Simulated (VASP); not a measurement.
**Na16H (a cell with a defect): single point with PBE**

The system is Na16H (a cell with a defect).

```
Na H
1.0
     8.46000    0.00000    0.00000
     0.00000    8.46000    0.00000
     0.00000    0.00000    8.46000
Na H
16 1
Direct
  0.98786 0.99997 0.03123
  0.50391 0.00002 0.00460
  0.01107 0.49999 0.00596
  0.98277 0.99999 0.47374
  0.26603 0.25246 0.25601
  0.49606 0.50001 0.98572
  0.51118 0.00002 0.49904
  0.74546 0.25985 0.24870
  0.00454 0.49999 0.49775
  0.26604 0.74756 0.25601
  0.23949 0.23817 0.74827
  0.50262 0.50001 0.51795
  0.74553 0.74025 0.24869
  0.75965 0.24596 0.75435
  0.23949 0.76184 0.74827
  0.75965 0.75406 0.75435
  0.82061 0.00003 0.25200
```

```yaml
Program: VASP 6.6.1
Task: single point
Functional: PBE
Potentials_or_basis: VASP PAW PBE potentials, release 64 (Na_pv, H)
Cutoff: 520 eV
k_mesh: 2 × 2 × 2
Occupations: gaussian, width 0.15 eV
Spin: no spin polarisation
Dipole_correction: no
Further_INCAR_settings: LREAL = Auto; ALGO = Normal; EDIFF = 1e-06; NBANDS = 70
```

| Item | Value |
| --- | --- |
| Pressure | -0.2 GPa |
| Largest force | 0.013 eV/Å |
| Band gap on the k mesh | zero (an odd number of electrons rules out a gap without spin polarisation) |

Forces on the atoms (eV/Å):
```
Na   0.001  0.000  0.000
Na  -0.003  0.000 -0.005
Na  -0.004  0.000  0.000
Na   0.005  0.000  0.001
Na  -0.001  0.001 -0.004
Na   0.005  0.000  0.002
Na  -0.002  0.000  0.001
Na  -0.003  0.006  0.004
Na  -0.001  0.000 -0.002
Na  -0.001 -0.001 -0.004
Na   0.001  0.004  0.004
Na   0.001  0.000 -0.001
Na  -0.004 -0.007  0.004
Na  -0.003  0.000  0.000
Na   0.001 -0.004  0.004
Na  -0.003  0.000  0.000
H    0.012  0.000 -0.004
```

Levels at points of the mesh, in eV from the Fermi level:
| k point | band 54 | band 55 | band 56 | band 57 | band 58 | band 59 |
| --- | --- | --- | --- | --- | --- | --- |
| (0.00, 0.00, 0.00) | -0.99 | -0.96 | -0.16 | 0.86 | 0.87 | 0.87 |
| (0.50, 0.00, 0.00) | -0.47 | -0.46 | -0.46 | -0.45 | -0.44 | 0.50 |
| (0.00, 0.50, 0.00) | -0.47 | -0.47 | -0.47 | -0.46 | -0.45 | 0.59 |
| (0.00, 0.00, 0.50) | -0.47 | -0.46 | -0.46 | -0.45 | -0.43 | 0.51 |
| (0.50, 0.50, 0.00) | 0.01 | 0.04 | 0.05 | 0.05 | 0.05 | 0.06 |
| (0.00, 0.50, 0.50) | 0.02 | 0.03 | 0.05 | 0.05 | 0.06 | 0.06 |
| (0.50, 0.00, 0.50) | 0.01 | 0.03 | 0.04 | 0.04 | 0.04 | 0.07 |
| (0.50, 0.50, 0.50) | -1.51 | -1.49 | -1.47 | 0.16 | 2.26 | 2.28 |

Run time: 13 min on 1 thread of Intel Xeon 8259CL, with other jobs on the host, peak memory 0.64 GiB.

Caveat: the k points lie up to 0.37 Å⁻¹ apart, too coarse for converged energies and pressures of a metal.
